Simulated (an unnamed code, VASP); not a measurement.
**Two plane-wave programs on CsCl**

File INCAR:

```
SYSTEM = CsCl
PREC = Accurate
ENCUT = 500
EDIFF = 1E-6
ISMEAR = 0
SIGMA = 0.05
LREAL = .False.
LASPH = .True.
NELM = 120
ALGO = Normal
ISIF = 2
LWAVE = .False.
LCHARG = .False.
GGA = PS
NBANDS = 15
GGA_COMPAT = .False.
```

The input KPOINTS:

```
Automatic mesh
0
Gamma
  6 6 6
  0 0 0
```

Contents of POSCAR:

```
CsCl
1.0
    0.1824587069      3.6035594606      3.6035594606
    3.6035594606      0.1824587069      3.6035594606
    3.6035594606      3.6035594606      0.1824587069
Cs Cl
1 1
Direct
    0.0000000000      0.0000000000      0.0000000000
    0.5000000000      0.5000000000      0.5000000000
```

Input for the unnamed code:

```yaml
crystal:
  lattice:
    - [0.1824587069, 3.6035594606, 3.6035594606]
    - [3.6035594606, 0.1824587069, 3.6035594606]
    - [3.6035594606, 3.6035594606, 0.1824587069]
  atoms:
    - { symbol: Cs, position: [0.0, 0.0, 0.0] }
    - { symbol: Cl, position: [0.5, 0.5, 0.5] }
basis:
  ecutwfc: 420
kpoints:
  mp_grid: { grid: [6, 6, 6] }
hamiltonian:
  xc: pbesol
scf:
  occupations: { method: gaussian, width: 0.05 }
output:
  forces: true
  stress: true
  eigenvalues: true
```

Alike in both runs: task single point; functional PBEsol; k mesh 6 × 6 × 6; occupations gaussian, width 0.05 eV; no spin polarisation.

|  | VASP | unnamed code |
| --- | --- | --- |
| version | VASP 6.6.1 | unnamed code |
| potentials or method | VASP PAW PBE potentials, release 64 (Cs_sv, Cl), cutoff 500 eV | scalar-relativistic, plane waves, PAW |
| valence electrons in the cell | 16 | 16 |

```csv
,VASP,unnamed code,unnamed code less VASP
gap on the k mesh at the Fermi level (eV),4.72,4.73,+0.010
least direct gap on the mesh (eV),4.73,4.74,+0.012
pressure (GPa),-0.7,-0.7,-0.01
"traceless stress, the component that is largest in VASP (GPa)",-0.25,-0.25,-0.001
```

VASP's potentials were made for PBE, not for PBEsol.

Spin-orbit coupling is off throughout.
